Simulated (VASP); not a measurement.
Crystal: SrO.

```
Sr O
1.0
     8.44029    0.11055    0.04647
    -2.06220    3.63020   -0.03519
     0.02804   -0.03284    4.98609
Sr O
4 4
Direct
  0.17121 0.66847 0.25495
  0.33266 0.35714 0.75741
  0.67213 0.65397 0.25549
  0.82907 0.32303 0.74781
  0.32509 0.32655 0.25332
  0.16583 0.66453 0.74692
  0.83201 0.35004 0.25135
  0.66852 0.67655 0.75048
```

```yaml
Program: VASP 6.6.1
Task: relaxation of cell and atoms
Functional: PBEsol
Potentials_or_basis: VASP PAW PBE potentials, release 64 (Sr_sv, O)
Cutoff: 600 eV
k_mesh: 6 × 6 × 4
Occupations: fermi-dirac, width 0.05 eV
Spin: no spin polarisation
```

At the start: pressure 4.1 GPa; volume 19.24 Å³/atom.

**Question.** Where does the relaxation end?

**Answer.** Over 14 steps the energy falls by 39.2 meV/atom and the volume is 19.98 Å³/atom (+3.8 %); space group P1 (No. 1, to 0.1 Å) before, P6_3/mmc (No. 194, to 0.1 Å).

Step by step:
```tsv
step	energy change (eV)	largest force (eV/Å)	pressure (GPa)	volume (Å³)
1	0.0000	1.3214	4.08	153.90
2	-0.2497	0.2771	-2.15	165.01
3	-0.2597	0.3290	-1.27	162.98
4	-0.3003	0.1868	-0.21	160.37
5	-0.3045	0.1785	0.30	159.25
6	-0.3109	0.0807	0.06	159.69
7	-0.3119	0.0602	-0.08	159.96
8	-0.3126	0.0364	0.03	159.73
9	-0.3127	0.0287	0.09	159.61
10	-0.3130	0.0242	-0.02	159.86
11	-0.3131	0.0229	-0.06	159.96
12	-0.3132	0.0141	-0.01	159.85
13	-0.3133	0.0130	0.02	159.77
14	-0.3133	0.0093	0.00	159.82
```

Final structure:
```
Sr O
1.0
     8.50148   -0.00992   -0.00053
    -2.12923    3.67361    0.00014
     0.00022    0.00000    5.12063
Sr O
4 4
Direct
  0.16625 0.67007 0.25211
  0.33288 0.33786 0.75211
  0.66632 0.66714 0.25216
  0.83287 0.33505 0.75219
  0.33293 0.33789 0.25216
  0.16624 0.67032 0.75257
  0.83280 0.33434 0.25223
  0.66624 0.66760 0.75219
```

Caveat: the PAW data sets were made with another functional, which shifts forces and pressure a little.

The PBEsol cell relaxation behind this (8 atoms in its input) took 36 min on 4 MPI ranks of AMD EPYC 9755. The command was `mpirun -np 4 vasp_std > vasp.out`. The host was shared, so the time is rough.
